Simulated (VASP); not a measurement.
## Tl3Cu: relaxation of the atoms with PBE

Tl3Cu:

```xyz
4
Lattice="4.6227 0.0000 0.0000 0.0000 4.6227 0.0000 0.0000 0.0000 4.7170" Properties=species:S:1:pos:R:3 pbc="T T T"
Tl    2.3113    2.3113    0.0000
Tl    2.3113    0.0000    2.3585
Tl    0.0000    2.3113    2.3585
Cu    0.0000    0.0000    0.0000
```

* Program: VASP 6.6.1
* Task: relaxation of the atoms
* Functional: PBE
* Potentials or basis: VASP PAW PBE potentials, release 64 (Tl_d, Cu)
* Cutoff: 520 eV
* k mesh: 5 × 5 × 5
* Occupations: fermi-dirac, width 0.05 eV
* Spin: no spin polarisation
* Dipole correction: no
* Further INCAR settings: ALGO = Fast; EDIFF = 1e-06; IBRION = 2; EDIFFG = -0.01; NSW = 60

- Pressure after relaxing: 1.5 GPa
- Band gap on the k mesh: zero (bands 25 and 26 overlap by 2.60 eV)

Stress tensor (GPa, compression positive):
```
1.70 0.00 0.00
0.00 1.70 0.00
0.00 0.00 1.18
```

Final structure:
```
CELL_PARAMETERS angstrom
4.62266 0.00000 0.00000
0.00000 4.62266 0.00000
0.00000 0.00000 4.71700
ATOMIC_POSITIONS crystal
Tl 0.50000 0.50000 0.00000
Tl 0.50000 0.00000 0.50000
Tl 0.00000 0.50000 0.50000
Cu 0.00000 0.00000 0.00000
```

Levels at points of the mesh, in eV from the Fermi level:
```csv
k point,band 22,band 23,band 24,band 25,band 26,band 27,band 28,band 29
"(0.00, 0.00, 0.00)",-1.82,-1.80,-1.67,-1.46,-1.46,0.63,4.82,4.83
```

It took 70 s on 1 thread of Intel Xeon 8481C, with other jobs on the host, peak memory 0.23 GiB.

Caveat: spin-orbit coupling is left out, which moves the levels of the heavy elements.
